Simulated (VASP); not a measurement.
Set up this calculation in VASP 6.6.1, as the native input.

```
Task                   : single point
Functional             : PBEsol
Potentials or basis    : VASP PAW PBE potentials, release 64 (K_sv)
Cutoff                 : 500 eV
k mesh                 : 11 × 11 × 11
Occupations            : fermi-dirac, width 0.08 eV
Spin                   : no spin polarisation
Dipole correction      : no
Further INCAR settings : ALGO = Normal; EDIFF = 1e-06; NBANDS = 10
```

The structure of K lies in POSCAR:

```
K
1.0
    0.0000000000      3.0796013603      3.0796013603
    3.0796013603      0.0000000000      3.0796013603
    3.0796013603      3.0796013603      0.0000000000
K
1
Direct
    0.0000000000      0.0000000000      0.0000000000
```

This isn't the form of K at room conditions, which is bcc.

The input as run:

INCAR

```
SYSTEM = K
  ALGO = Normal
  EDIFF = 1E-6
  ENCUT = 500
  GGA = PS
  GGA_COMPAT = .False.
  ISIF = 2
  ISMEAR = -1
  LASPH = .True.
  LCHARG = .False.
  LREAL = .False.
  LWAVE = .False.
  NBANDS = 10
  NELM = 120
  PREC = Accurate
  SIGMA = 0.08
```

KPOINTS

```
k-points
0
Gamma
  11 11 11
  0 0 0
```

Potentials or basis: VASP PAW PBE potentials, release 64 (K_sv).

Command:

```console
$ cat potpaw_PBE.64/K_sv/POTCAR > POTCAR
$ mpirun -np 1 vasp_std > vasp.out
```

Results of the run:

```
Pressure               : 1.0 GPa
Band gap on the k mesh : zero (an odd number of electrons rules out a gap without spin polarisation)
```

Caveat: the PAW data sets were made with another functional, which shifts forces and pressure a little.

It took 17 s on 1 thread of Intel(R) Xeon(R) Processor (Emerald Rapids), on a shared host, peak memory 0.18 GiB.
